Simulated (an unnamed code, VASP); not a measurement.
# One calculation of Si16N, two programs

```
Si N
1.0
     0.00000    5.43000    5.43000
     5.43000    0.00000    5.43000
     5.43000    5.43000    0.00000
Si N
16 1
Cartesian
  -0.0196 -0.0449 0.0194
  1.3182 1.3967 1.2883
  2.7601 2.7340 0.0189
  3.9879 4.1568 1.4455
  2.5326 0.1811 2.8993
  4.1412 1.3975 4.1126
  5.4131 2.7318 2.6689
  6.7469 4.0034 4.1132
  -0.0948 2.8104 2.4889
  1.2044 3.7752 4.2177
  2.6128 5.5315 2.8199
  4.3700 6.9401 4.2168
  2.9312 2.8107 5.5177
  3.8852 4.2600 6.9663
  5.3348 5.2145 5.5185
  6.6394 6.9363 6.4869
  5.9730 7.6016 4.8867
```

Alike in both runs: functional PBEsol; k mesh 2 × 2 × 2; occupations fermi-dirac, width 0.05 eV; collinear spin.

The unnamed code relaxed the structure, and its values are those at the end. VASP's run is a single point on that final structure, the one shown.

|  | VASP | unnamed code |
| --- | --- | --- |
| version | VASP 6.6.1 | unnamed code |
| potentials or method | VASP PAW PBE potentials, release 64 (Si, N) | scalar-relativistic, plane waves, PAW |
| plane-wave cutoff (eV) | 520 | 420 |
| valence electrons in the cell | 69 | 69 |

```csv
,VASP,unnamed code,unnamed code less VASP
rms of the force components (eV/Å),0.012,0.012,-0.0003
net moment per atom (μB),0.00,0.00,0.000
```

VASP's potentials were made for PBE, not for PBEsol, and the unnamed code warns of the same on its side. The unnamed code's warnings: seeded moment not kept.

The k mesh is coarse, so the values compare programs but aren't converged.

Cost of the runs:

- unnamed code: 86 s of wall time on 2 threads of an Arm Neoverse V2, started by `dft run input.yaml --threads 2 --pin off --max-ram 5120MiB --backend cpu --events-out ev --progress --plain --runs-dir out`.

Each time is that of a single run on a host shared with other jobs, which can slow it. The unnamed code's time covers its whole relaxation, of 11 steps. The unnamed code was a development build.
